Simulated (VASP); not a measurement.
**ZnTe2O3: relaxation of cell and atoms with PBE**

ZnTe2O3:

```
CELL_PARAMETERS angstrom
5.68496 0.00000 0.00000
-2.84248 4.92332 0.00000
0.00000 0.00000 3.39968
ATOMIC_POSITIONS crystal
Zn 0.00000 0.00000 0.00000
Te 0.33333 0.66667 0.00000
Te 0.66667 0.33333 0.00000
O 0.50000 0.00000 0.50000
O 0.50000 0.50000 0.50000
O 0.00000 0.50000 0.50000
```

The cell was generated, and may not be a known phase.

```yaml
Program: VASP 6.6.1
Task: relaxation of cell and atoms
Functional: PBE
Potentials_or_basis: VASP PAW PBE potentials, release 64 (Zn, Te, O)
Cutoff: 600 eV
k_mesh: 12 × 12 × 12
Occupations: gaussian, width 0.1 eV
Spin: no spin polarisation
Dipole_correction: no
Further_INCAR_settings: ALGO = Normal; EDIFF = 1e-06; IBRION = 2; EDIFFG = -0.01; NSW = 100; ISIF = 3
```

```json
{
  "Relaxed volume": "15.84 Å³/atom",
  "Relaxed cell": "a = 5.697 Å, b = 5.697 Å, c = 3.380 Å, α = 90.00°, β = 90.00°, γ = 120.00°",
  "Space group after relaxing (to 0.1 Å)": "P6/mmm (No. 191)",
  "Energy gained by relaxing": "0.4 meV/atom",
  "Ionic steps": "5",
  "Pressure after relaxing": "0.0 GPa",
  "Band gap on the k mesh": "zero (bands 21 and 22 overlap by 2.38 eV)"
}
```

The path:
```
step  energy change (eV)  largest force (eV/Å)  pressure (GPa)  volume (Å³)
   1              0.0000                0.0000           -0.56        95.15
   2             -0.0015                0.0000            0.59        94.39
   3             -0.0022                0.0000            0.18        94.66
   4             -0.0025                0.0000            0.09        94.84
   5             -0.0026                0.0000            0.00        95.01
```

Final structure:
```yaml
crystal:
  lattice:
    - [5.69741, 0.00000, 0.00000]
    - [-2.84870, 4.93410, 0.00000]
    - [0.00000, 0.00000, 3.37982]
  atoms:
    - { symbol: Zn, position: [0.00000, 0.00000, 0.00000] }
    - { symbol: Te, position: [0.33333, 0.66667, 0.00000] }
    - { symbol: Te, position: [0.66667, 0.33333, 0.00000] }
    - { symbol: O, position: [0.50000, 0.00000, 0.50000] }
    - { symbol: O, position: [0.50000, 0.50000, 0.50000] }
    - { symbol: O, position: [0.00000, 0.50000, 0.50000] }
```

Levels at points of the mesh, in eV from the Fermi level:
| k point | band 17 | band 18 | band 19 | band 20 | band 21 | band 22 | band 23 | band 24 | band 25 |
| --- | --- | --- | --- | --- | --- | --- | --- | --- | --- |
| (0.00, 0.00, 0.00) | -2.88 | -2.81 | -2.08 | -2.03 | -2.03 | -1.57 | 0.94 | 1.65 | 1.65 |
| (0.50, 0.00, 0.00) | -3.86 | -2.77 | -2.39 | -1.31 | -1.24 | 1.38 | 1.51 | 2.56 | 2.75 |
| (0.00, 0.00, 0.50) | -2.53 | -1.89 | -1.53 | -1.53 | -0.74 | -0.52 | -0.31 | 1.91 | 2.56 |
| (0.50, 0.00, 0.50) | -3.02 | -3.01 | -2.21 | -1.58 | 0.27 | 0.75 | 1.70 | 2.25 | 2.62 |

It took 31 min on 1 thread of Intel Xeon 8259CL, with other jobs on the host, peak memory 0.54 GiB.

Caveat: spin-orbit coupling is left out, which moves the levels of the heavy elements.
